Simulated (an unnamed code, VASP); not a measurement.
## One calculation of IrO2, two programs

```xyz
6
Lattice="4.4334 0.0000 0.0000 0.0000 4.4334 0.0000 0.0000 0.0000 3.1357" Properties=species:S:1:pos:R:3 pbc="T T T"
Ir    0.0000    0.0000    0.0000
Ir    2.2167    2.2167    1.5679
O     1.3699    1.3699    0.0000
O     0.8468    3.5866    1.5679
O     3.0635    3.0635    0.0000
O     3.5866    0.8468    1.5679
```

Alike in both runs: functional LDA; k mesh 8 × 8 × 12; occupations gaussian, width 0.1 eV; no spin polarisation.

The unnamed code relaxed the structure, and its values are those at the end. VASP's run is a single point on that final structure, the one shown.

|  | VASP | unnamed code |
| --- | --- | --- |
| version | VASP 6.6.1 | unnamed code |
| potentials or method | VASP PAW LDA potentials, release 64 (Ir, O) | scalar-relativistic, plane waves, PAW |
| plane-wave cutoff (eV) | 600 | 420 |
| valence electrons in the cell | 42 | 58 |

```tsv
	VASP	unnamed code	unnamed code less VASP
gap on the k mesh at the Fermi level (eV)	none	none	-
pressure (GPa)	3.9	0.0	-3.83
rms of the force components (eV/Å)	0.007	0.000	-0.0068
```

LDA's correlation is that of Perdew and Zunger in VASP and of Perdew and Wang (1992) in the unnamed code. A gap of «none» marks a metal or a gap that the smearing closes. VASP's potentials hold 42 valence electrons a cell and the unnamed code's 58, so a difference there can come from the potentials and not from the codes.

Neither program's run includes spin-orbit coupling.

Time and hardware:

|  | unnamed code | VASP |
| --- | --- | --- |
| wall time | 50 s | not given |
| run on | 2 threads | 1 core |
| processor | Arm Neoverse V1 | virtual AMD Turin |
| launch command | `dft run input.yaml --threads 2 --pin off --max-ram 5120MiB --backend cpu --events-out ev --progress --plain --runs-dir out` | `mpirun -np 1 vasp_std > vasp.out` |

Each time is that of a single run on a host shared with other jobs, which can slow it. The unnamed code's time covers its whole relaxation, of 7 steps. The unnamed code was a development build. These times show the scale of the cost.
